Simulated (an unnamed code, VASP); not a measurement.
This is a calculation of Yb for the unnamed code.

input.yaml

```yaml
crystal:
  lattice:
    - [0.0, 2.7246893782, 2.7246893782]
    - [2.7246893782, 0.0, 2.7246893782]
    - [2.7246893782, 2.7246893782, 0.0]
  atoms:
    - { symbol: Yb, position: [0.0, 0.0, 0.0], spin: 1.0 }
hamiltonian:
  xc: pbe
  pseudopotentials: { kind: paw }
magnetization:
  spin_polarized: true
kpoints:
  mp_grid: { grid: [8, 8, 8] }
scf:
  occupations: { method: fermi_dirac, width: 0.05 }
output:
  forces: true
  stress: true
  eigenvalues: true
```

Potentials or basis: unnamed-code PAW.

Command:

```sh
$ dft run input.yaml --threads 1 --pin off --max-ram 2560MiB --backend cpu --events-out ev --progress --plain --runs-dir out
```

Problem. Translate it to VASP 6.6.1. Potentials there: VASP PAW PBE potentials, release 64 (Yb).

Solution. As run (the cutoff follows the program's own potentials):

File INCAR:

```
ALGO = Normal
EDIFF = 1E-6
ENCUT = 520
GGA = PE
ISIF = 2
ISMEAR = -1
ISPIN = 2
LASPH = T
LCHARG = F
LMAXMIX = 6
LORBIT = 11
LREAL = F
LWAVE = F
MAGMOM = 1
NBANDS = 22
NELM = 150
PREC = Accurate
SIGMA = 0.05
```

KPOINTS

```
k-points
0
Gamma
  8 8 8
```

The input POSCAR:

```
Yb
1.0
    0.0000000000      2.7246893782      2.7246893782
    2.7246893782      0.0000000000      2.7246893782
    2.7246893782      2.7246893782      0.0000000000
Yb
1
Direct
    0.0000000000      0.0000000000      0.0000000000
```

Potentials or basis: VASP PAW PBE potentials, release 64 (Yb).

Command:

```bash
$ cat potpaw_PBE.64/Yb/POTCAR > POTCAR
$ mpirun -np 1 vasp_std > vasp.out
```

Both were run:

|  | VASP | unnamed code | unnamed code less VASP |
| --- | --- | --- | --- |
| gap on the k mesh at the Fermi level (eV) | none | none | - |
| pressure (GPa) | 1.9 | -1.9 | -3.84 |
| net moment per atom (μB) | 0.00 | 0.00 | -0.003 |

A gap of «none» marks a metal or a gap that the smearing closes. With one functional, cell and mesh, what is left measures potentials, basis and numerics.

Neither program's run includes spin-orbit coupling.

Cost of the runs:

|  | unnamed code | VASP |
| --- | --- | --- |
| wall time | 4.7 s | not given |
| run on | 1 thread | 1 core |
| processor | Arm Neoverse V1 | Intel Xeon 6975P-C (Granite Rapids) |
| launch command | `dft run input.yaml --threads 1 --pin off --max-ram 2560MiB --backend cpu --events-out ev --progress --plain --runs-dir out` | `mpirun -np 1 vasp_std > vasp.out` |

Each run was timed once on a host shared with other jobs, which can slow it. A time includes anything else that the run computed. The unnamed code was a development build.
